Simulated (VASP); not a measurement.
A run of VASP 6.6.1:

File INCAR:

```
SYSTEM = LaSi7O15
ALGO = Normal
EDIFF = 1E-6
ENCUT = 520
GGA = PE
GGA_COMPAT = .FALSE.
ISIF = 2
ISMEAR = -1
LASPH = .TRUE.
LCHARG = .FALSE.
LMAXMIX = 6
LREAL = .FALSE.
LWAVE = .FALSE.
NBANDS = 82
NELECT = 128.0
NELM = 200
PREC = Accurate
SIGMA = 0.01
```

KPOINTS

```
k-points
0
G
  1 1 1
  0 0 0
```

The input POSCAR:

```
LaSi7O15
1.0
    0.0000000000      5.0813926900      7.0944098900
    5.0813926900      0.0000000000      7.0944098900
    5.0813926900      5.0813926900      0.0000000000
Si La O
7 1 15
Direct
    0.2477996028      0.2619709146      0.4366464167
    0.7700895997      0.7275174127      0.9313004576
   -0.1379402924      0.7224055354      0.2837394945
    0.6781147798      0.0613145852      0.5043421501
    0.4323933490      0.8785324566      0.2937130996
    0.9724162530      0.2857365939      0.8716470918
    0.0293156745     -0.0075309169      0.3118276116
    0.4240289900      0.5924190461      0.8401220788
    0.1716611004      0.1809250961      0.6798103886
    0.5456301312      0.7794390636      0.0877769280
    0.8755784077      0.8971563504      0.3256808478
    0.4620003957      0.2282605388      0.4259636479
    0.8664565989      0.7751729630      1.0380628095
    0.2432979608      0.8385790549      0.4063072166
    0.7659805046      0.3366397445      0.8617533677
    0.0773078036      0.0887456128      0.0734896345
    0.6330494428      0.7574952470      0.4094472354
    0.3011035268      0.1224062571      0.2921952367
    0.9314975253      0.4925035061      0.8940027984
    0.3211342776      0.4347987856      0.9499839756
    0.8155734708      0.1436651559      0.4647438353
    0.0590663334      0.5062216979      0.3730730689
    0.6910048266      0.9003383824      0.7203594268
```

Potentials or basis: VASP PAW PBE potentials, release 64 (Si, La, O).

Launch:

```bash
$ cat potpaw_PBE.64/Si/POTCAR potpaw_PBE.64/La/POTCAR potpaw_PBE.64/O/POTCAR > POTCAR
$ mpirun -np 1 vasp_gam > vasp.out
```

Hardware: 1 thread of Intel(R) Xeon(R) Platinum 8488C (Sapphire Rapids) (shared host).

Question: How long does it take, and how much memory?

Answer: Run time: 85 s on 1 thread of Intel(R) Xeon(R) Platinum 8488C (Sapphire Rapids), with other jobs on the host, peak memory 0.55 GiB. Counts: scf iterations 17, k points 1.
